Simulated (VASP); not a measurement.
Wanted: the native input for a VASP 6.6.1 run.

| Item | Value |
| --- | --- |
| Task | single point |
| Functional | PBE |
| Potentials or basis | VASP PAW PBE potentials, release 64 (Co, O) |
| Cutoff | 520 eV |
| k mesh | 14 × 14 × 14 |
| Occupations | gaussian, width 0.05 eV |
| Spin | no spin polarisation |
| Dipole correction | no |
| Further INCAR settings | ALGO = Normal; EDIFF = 1e-06; NBANDS = 14 |

The structure of CoO lies in POSCAR:

```
CoO
1.0
    0.0000000000      2.0644775632      2.0644775632
    2.0644775632      0.0000000000      2.0644775632
    2.0644775632      2.0644775632      0.0000000000
Co O
1 1
Direct
    0.0000000000      0.0000000000      0.0000000000
    0.5000000000      0.5000000000      0.5000000000
```

This cell differs from its parent crystal: volume scaled by 1.020.

These files were run (other wordings do the same):

INCAR

```
  ALGO = Normal
  EDIFF = 1E-6
  ENCUT = 520
  GGA = PE
  ISIF = 2
  ISMEAR = 0
  LASPH = T
  LCHARG = F
  LREAL = F
  LWAVE = F
  NBANDS = 14
  NELM = 80
  PREC = Accurate
  SIGMA = 0.05
```

KPOINTS

```
k-points
0
Gamma
  14 14 14
```

Potentials or basis: VASP PAW PBE potentials, release 64 (Co, O).

Command:

```console
$ cat potpaw_PBE.64/Co/POTCAR potpaw_PBE.64/O/POTCAR > POTCAR
$ mpirun -np 1 vasp_std > vasp.out
```

It gave:

```
Pressure : -4.1 GPa
```

Caveat: an odd number of electrons without spin polarisation forces a metal; a magnetic or distorted state may lie lower; the run has no spin polarisation.

Run time: 32 s on 1 thread of AMD EPYC 7R13 (shared host), peak memory 0.16 GiB.
